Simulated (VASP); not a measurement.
# SrO in VASP: single point with PBE

Aim: the single point of SrO with PBE.

All numbers are computed with VASP 6.6.1; they aren't measurements. Logs are shortened: lines on timing, memory, paths and dates and some standing lists are left out, and cuts for length are marked.

## (1) The cell of the first run

The cell holds a slab with vacuum, 24 atoms: a = 14.693 Å, b = 3.673 Å, c = 19.792 Å, α = 90.00°, β = 90.00°, γ = 90.00°.

## (2) Single point, PBE

Contents of INCAR:

```
PREC = Accurate
ENCUT = 520
EDIFF = 1E-6
ISMEAR = 0
SIGMA = 0.05
LREAL = Auto
LASPH = T
NELM = 100
ALGO = Normal
ISIF = 2
LWAVE = F
LCHARG = F
LDIPOL = T
IDIPOL = 3
DIPOL = 0.5 0.5 0.204
GGA = PE
NBANDS = 114
KPAR = 4
```

Contents of KPOINTS:

```
regular mesh
0
Gamma
  2 6 1
```

Contents of POSCAR:

```
SrO
1.0
   14.6929607814      0.0000000000      0.0000000000
    0.0000000000      3.6732401954      0.0000000000
    0.0000000000      0.0000000000     19.7921191532
O Sr
12 12
Direct
    0.0000000000      0.0000000000      0.0757877410
    0.1250000000      0.5000000000      0.2046353150
    0.2500000000      0.0000000000      0.0757877410
    0.3750000000      0.5000000000      0.2046353150
    0.5000000000      0.0000000000      0.0757877410
    0.6250000000      0.5000000000      0.2046353150
    0.7500000000      0.0000000000      0.0757877410
    0.8750000000      0.5000000000      0.2046353150
    0.0000000000      0.0000000000      0.3311385181
    0.2500000000      0.0000000000      0.3311385181
    0.5000000000      0.0000000000      0.3311385181
    0.7500000000      0.0000000000      0.3311385181
    0.0000000000      0.0000000000      0.2041263035
    0.1250000000      0.5000000000      0.0757877410
    0.2500000000      0.0000000000      0.2041263035
    0.3750000000      0.5000000000      0.0757877410
    0.5000000000      0.0000000000      0.2041263035
    0.6250000000      0.5000000000      0.0757877410
    0.7500000000      0.0000000000      0.2041263035
    0.8750000000      0.5000000000      0.0757877410
    0.1250000000      0.5000000000      0.3336264232
    0.3750000000      0.5000000000      0.3336264232
    0.6250000000      0.5000000000      0.3336264232
    0.8750000000      0.5000000000      0.3336264232
```

Potentials or basis: VASP PAW PBE potentials, release 64 (O, Sr_sv).

Launch:

```bash
$ cat potpaw_PBE.64/O/POTCAR potpaw_PBE.64/Sr_sv/POTCAR > POTCAR
$ mpirun -np 4 vasp_std > vasp.out
```

OUTCAR:

```text
PREC = Accurate
   ENCUT = 520
   EDIFF = 1E-6
   ISMEAR = 0
   LREAL = Auto
   LASPH = T
   NELM = 100
   ISIF = 2
   GGA = PE

 ion  position               nearest neighbor table
   1  0.000  0.000  0.076-  13 2.54  14 2.60  20 2.60  14 2.60  20 2.60
   2  0.125  0.500  0.205-  14 2.55  21 2.55  15 2.60  13 2.60  13 2.60  15 2.60
   3  0.250  0.000  0.076-  15 2.54  14 2.60  16 2.60  14 2.60  16 2.60
   4  0.375  0.500  0.205-  16 2.55  22 2.55  17 2.60  15 2.60  15 2.60  17 2.60
   5  0.500  0.000  0.076-  17 2.54  16 2.60  18 2.60  16 2.60  18 2.60
   6  0.625  0.500  0.205-  18 2.55  23 2.55  19 2.60  17 2.60  17 2.60  19 2.60
   7  0.750  0.000  0.076-  19 2.54  18 2.60  20 2.60  18 2.60  20 2.60
   8  0.875  0.500  0.205-  20 2.55  24 2.55  13 2.60  19 2.60  13 2.60  19 2.60
   9  0.000  0.000  0.331-  13 2.51  21 2.60  24 2.60  21 2.60  24 2.60
  10  0.250  0.000  0.331-  15 2.51  21 2.60  22 2.60  21 2.60  22 2.60
  11  0.500  0.000  0.331-  17 2.51  22 2.60  23 2.60  22 2.60  23 2.60
  12  0.750  0.000  0.331-  19 2.51  23 2.60  24 2.60  23 2.60  24 2.60
  13  0.000  0.000  0.204-   9 2.51   1 2.54   8 2.60   2 2.60   2 2.60   8 2.60  14 3.63  20 3.63
                            14 3.63  20 3.63  21 3.65  24 3.65  21 3.65  24 3.65  19 3.67  15 3.67
  14  0.125  0.500  0.076-   2 2.55   1 2.60   3 2.60   1 2.60   3 2.60  13 3.63  15 3.63  13 3.63
                            15 3.63  16 3.67  20 3.67  21 5.10
  15  0.250  0.000  0.204-  10 2.51   3 2.54   4 2.60   2 2.60   2 2.60   4 2.60  14 3.63  16 3.63
[... 5 lines left out ...]
  18  0.625  0.500  0.076-   6 2.55   5 2.60   7 2.60   5 2.60   7 2.60  17 3.63  19 3.63  17 3.63
                            19 3.63  16 3.67  20 3.67  23 5.10
  19  0.750  0.000  0.204-  12 2.51   7 2.54   8 2.60   6 2.60   6 2.60   8 2.60  18 3.63  20 3.63
                            18 3.63  20 3.63  23 3.65  24 3.65  23 3.65  24 3.65  13 3.67  17 3.67
  20  0.875  0.500  0.076-   8 2.55   7 2.60   1 2.60   1 2.60   7 2.60  13 3.63  19 3.63  13 3.63
                            19 3.63  18 3.67  14 3.67  24 5.10
  21  0.125  0.500  0.334-   2 2.55   9 2.60  10 2.60   9 2.60  10 2.60  13 3.65  15 3.65  13 3.65
                            15 3.65  22 3.67  24 3.67  14 5.10
  22  0.375  0.500  0.334-   4 2.55  10 2.60  11 2.60  10 2.60  11 2.60  15 3.65  17 3.65  15 3.65
                            17 3.65  21 3.67  23 3.67  16 5.10
  23  0.625  0.500  0.334-   6 2.55  11 2.60  12 2.60  11 2.60  12 2.60  17 3.65  19 3.65  17 3.65
                            19 3.65  22 3.67  24 3.67  18 5.10
  24  0.875  0.500  0.334-   8 2.55   9 2.60  12 2.60   9 2.60  12 2.60  13 3.65  19 3.65  13 3.65
                            19 3.65  21 3.67  23 3.67  20 5.10

  LATTYP: Found a simple orthorhombic cell.
 ALAT       =     3.6732401954
 B/A-ratio  =     3.9999999999
 C/A-ratio  =     5.3881908343

  Lattice vectors:

 A1 = (   0.0000000000,  -3.6732401954,   0.0000000000)
 A2 = (  14.6929607814,   0.0000000000,   0.0000000000)
 A3 = (   0.0000000000,   0.0000000000,  19.7921191532)

Analysis of symmetry for initial positions (statically):
=====================================================================
 Subroutine PRICEL returns following result:

  LATTYP: Found a simple tetragonal cell.
 ALAT       =     3.6732401954
 C/A-ratio  =     5.3881908344

  Lattice vectors:

 A1 = (   3.6732401954,   0.0000000000,   0.0000000000)
 A2 = (   0.0000000000,   3.6732401954,   0.0000000000)
 A3 = (   0.0000000000,   0.0000000000,  19.7921191532)

   4 primitive cells build up your supercell.

 Routine SETGRP: Setting up the symmetry group for a
 simple orthorhombic supercell.

 Subroutine GETGRP returns: Found  4 space group operations
 (whereof  4 operations were pure point group operations)
 out of a pool of  8 trial point group operations.

The static configuration has the point symmetry C_2v.

Analysis of symmetry for dynamics (positions and initial velocities):
=====================================================================
 Subroutine PRICEL returns following result:

  LATTYP: Found a simple tetragonal cell.
 ALAT       =     3.6732401954
 C/A-ratio  =     5.3881908344

  Lattice vectors:

 A1 = (   3.6732401954,   0.0000000000,   0.0000000000)
 A2 = (   0.0000000000,   3.6732401954,   0.0000000000)
 A3 = (   0.0000000000,   0.0000000000,  19.7921191532)

   4 primitive cells build up your supercell.

 Routine SETGRP: Setting up the symmetry group for a
[... 51 lines left out ...]
 Generating k-lattice:

  Cartesian coordinates                     Fractional coordinates (reciprocal lattice)
     0.034029901  0.000000000  0.000000000     0.500000000  0.000000000  0.000000000
     0.000000000  0.045373201  0.000000000     0.000000000  0.166666667  0.000000000
     0.000000000  0.000000000  0.050525161     0.000000000  0.000000000  1.000000000

  Length of vectors
     0.034029901  0.045373201  0.050525161

  Shift w.r.t. Gamma in fractional coordinates (k-lattice)
     0.000000000  0.000000000  0.000000000

 Subroutine IBZKPT returns following result:
 ===========================================

 Found      8 irreducible k-points:

 Following reciprocal coordinates:
            Coordinates               Weight
  0.000000  0.000000  0.000000      1.000000
  0.500000  0.000000  0.000000      1.000000
  0.000000  0.166667  0.000000      2.000000
  0.500000  0.166667  0.000000      2.000000
  0.000000  0.333333  0.000000      2.000000
  0.500000  0.333333  0.000000      2.000000
  0.000000  0.500000  0.000000      1.000000
  0.500000  0.500000  0.000000      1.000000
   k-points           NKPTS =      8   k-points in BZ     NKDIM =      8   number of bands    NBANDS=    114
   number of dos      NEDOS =    301   number of ions     NIONS =     24
   total plane-waves  NPLWV = 470400
   dimension x,y,z NGX =   112 NGY =   28 NGZ =  150
   dimension x,y,z NGXF=   224 NGYF=   56 NGZF=  300
   ions per type =              12  12
   NGX,Y,Z   is equivalent  to a cutoff of  12.67, 12.67, 12.60 a.u.
   NGXF,Y,Z  is equivalent  to a cutoff of  25.34, 25.34, 25.20 a.u.
 SYSTEM =  unknown system
   PREC   = accura    normal or accurate (medium, high low for compatibility)
   ISTART =      0    job   : 0-new  1-cont  2-samecut
   ICHARG =      2    charge: 1-file 2-atom 10-const
   ISPIN  =      1    spin polarized calculation?
   LNONCOLLINEAR =      F non collinear calculations
   LSORBIT =      F    spin-orbit coupling
   LASPH  =      T    aspherical Exc in radial PAW
   ENCUT  =  520.0 eV  38.22 Ry    6.18 a.u.  27.32  6.83 36.80*2*pi/ulx,y,z
   NELM   =    100;   NELMIN=  2; NELMDL= -5     # of ELM steps
   EDIFF  = 0.1E-05   stopping-criterion for ELM
   LREAL  =      T    real-space projection
   EDIFFG = 0.1E-04   stopping-criterion for IOM
   NSW    =      0    number of steps for IOM
   IBRION =     -1    ionic relax: 0-MD 1-quasi-New 2-CG
   NFREE  =      0    steps in history (QN), initial steepest desc. (CG)
   ISIF   =      2    stress and relaxation
   ISYM   =      2    0-nonsym 1-usesym 2-fastsym
   POTIM  = 0.5000    time-step for ionic-motion
   TEBEG  =    0.0;   TEEND  =   0.0 temperature during run
   PSTRESS=    0.0 pullay stress
   NELECT =     192.0000    total number of electrons
   NUPDOWN=      -1.0000    fix difference up-down
   EMIN   =  10.00;   EMAX   =-10.00  energy-range for DOS
   EFERMI =   0.00;   METHOD = LEGACY
   ISMEAR =     0;   SIGMA  =   0.05  broadening in eV -4-tet -1-fermi 0-gaus
   EFERMI_NEDOS =   21; number of points for ismear=-14 and -15
   IALGO  =     38    algorithm
   IMIX   =      4    mixing-type and parameters
     AMIX     =   0.40;   BMIX     =  1.00
     AMIX_MAG =   1.60;   BMIX_MAG =  1.00
  volume/ion in A,a.u.               =      44.51       300.36
  Fermi-wavevector in a.u.,A,eV,Ry     =   0.923900  1.745918 11.613811  0.853591
  Thomas-Fermi vector in A             =   2.049587
   LORBIT       =      0    0 simple, 1 ext, 2 COOP (PROOUT), +10 PAW based schemes
   GGA     = PE    functional components
   LHFCALC =     F    Hartree Fock is set to
   AEXX    =    0.0000 exact exchange contribution
   IVDW    =     0    specifies the selected vdW correction
   LEPSILON=     F    determine dielectric tensor
   LRPA    =     F    only Hartree local field effects (RPA)
 non-spin polarized calculation
 Gauss-broadening in eV      SIGMA  =   0.05
  energy-cutoff  :      520.00
  volume of cell :     1068.20
 maximum number of plane-waves:     28862
 NGX is ok and might be reduce to   112

 number of electron     192.0000008 magnetization

 dipolmoment           0.000000      0.000000     -0.086883 electrons x Angstroem

 Free energy of the ion-electron system (eV)
  ---------------------------------------------------
  ext. energy  EPLUGINS =         0.00000000
  ---------------------------------------------------
  free energy    TOTEN  =      -141.20053847 eV

  energy without entropy =     -141.20053847  energy(sigma->0) =     -141.20053847

 E-fermi :  -1.2119     XC(G=0):  -4.5701

 val. band max:       -1.4999755064   @ k =   0.0000   0.0000   0.0000
 cond. band min:       0.8235477520   @ k =   0.0000   0.0000   0.0000
 fundamental gap:      2.3235232584
 Fermi energy:        -1.2119107722

 k-point     1 :       0.0000    0.0000    0.0000
  band No.  band energies     occupation
      1     -34.6273      2.00000
      2     -34.6064      2.00000
      3     -34.6064      2.00000
      4     -34.5853      2.00000
      5     -34.5114      2.00000
      6     -34.4902      2.00000
[... 877 lines left out ...]
    107       3.6959      0.00000
    108       3.6959      0.00000
 [bands above 108 left out]

------------------------ aborting loop because EDIFF is reached ----------------------------------------

 vacuum level on the upper side and lower side of the slab       (xc-potential included)        -0.248         0.033

  FORCE on cell =-STRESS in cart. coord.  units (eV):
  Direction    XX          YY          ZZ          XY          YZ          ZX
  --------------------------------------------------------------------------------------
  -------------------------------------------------------------------------------------
  Total       -9.2404193     -9.2391117      0.9381741      0.0000000      0.0000000      0.0000000
  in kB      -13.8596198    -13.8576586      1.4071587      0.0000000      0.0000000      0.0000000
  external PRESSURE =      -8.7700399 kB  Pullay stress =       0.0000000 kB

 VOLUME and BASIS-vectors are now :
 -----------------------------------------------------------------------------
  energy-cutoff  :      520.00
  volume of cell :     1068.20
      direct lattice vectors                 reciprocal lattice vectors
    14.692960781  0.000000000  0.000000000     0.068059802  0.000000000  0.000000000
     0.000000000  3.673240195  0.000000000     0.000000000  0.272239208  0.000000000
     0.000000000  0.000000000 19.792119153     0.000000000  0.000000000  0.050525161

 POSITION                                       TOTAL-FORCE (eV/Angst)
 -----------------------------------------------------------------------------------
      0.00000      0.00000      1.50000        -0.000000     -0.000000      0.225311
      1.83662      1.83662      4.05017        -0.000000     -0.000000      0.004344
      3.67324      0.00000      1.50000         0.000000     -0.000000      0.225311
      5.50986      1.83662      4.05017         0.000000     -0.000000      0.004344
      7.34648      0.00000      1.50000         0.000000     -0.000000      0.225311
      9.18310      1.83662      4.05017         0.000000      0.000000      0.004344
[... 16 lines left out ...]
      9.18310      1.83662      6.60317         0.000000     -0.000000      0.033676
     12.85634      1.83662      6.60317        -0.000000     -0.000000      0.033676
 -----------------------------------------------------------------------------------
    total drift:                                0.000000     -0.000000     -0.013080

  FREE ENERGIE OF THE ION-ELECTRON SYSTEM (eV)
  ---------------------------------------------------
  free  energy   TOTEN  =      -141.2005384686 eV

  energy  without entropy=     -141.2005384686  energy(sigma->0) =     -141.20053847

 vacuum level on the upper side and lower side of the slab         1.878         2.169
```

Run time: 10 min. Hardware: 4 MPI ranks of Intel Xeon Platinum 8488C (Sapphire Rapids), shared host; peak memory 1.3 GiB.

Results:

* Free energy: -141.2005 eV
* Largest force: 0.286 eV/Å
* Band gap on the k mesh: 2.32 eV

Forces in eV/Å, atoms in the order of the input:
```
O    0.000  0.000  0.225
O    0.000  0.000  0.004
O    0.000  0.000  0.225
O    0.000  0.000  0.004
O    0.000  0.000  0.225
O    0.000  0.000  0.004
O    0.000  0.000  0.225
O    0.000  0.000  0.004
O    0.000  0.000  0.023
O    0.000  0.000  0.023
O    0.000  0.000  0.023
O    0.000  0.000  0.023
Sr   0.000  0.000  0.000
Sr   0.000  0.000 -0.286
Sr   0.000  0.000  0.000
Sr   0.000  0.000 -0.286
Sr   0.000  0.000  0.000
Sr   0.000  0.000 -0.286
Sr   0.000  0.000  0.000
Sr   0.000  0.000 -0.286
Sr   0.000  0.000  0.034
Sr   0.000  0.000  0.034
Sr   0.000  0.000  0.034
Sr   0.000  0.000  0.034
```

Levels at points of the mesh, in eV from the valence-band top:
```csv
k point,band 93,band 94,band 95,band 96,band 97,band 98,band 99,band 100
"(0.00, 0.00, 0.00)",-0.15,-0.15,0.00,0.00,2.32,2.77,3.05,3.05
"(0.50, 0.00, 0.00)",-0.30,-0.30,-0.16,-0.16,2.53,2.53,2.94,2.94
"(0.00, 0.50, 0.00)",-0.31,-0.25,-0.25,-0.08,3.68,3.68,4.51,4.51
"(0.50, 0.50, 0.00)",-0.36,-0.36,-0.15,-0.15,3.91,3.91,3.92,3.92
```
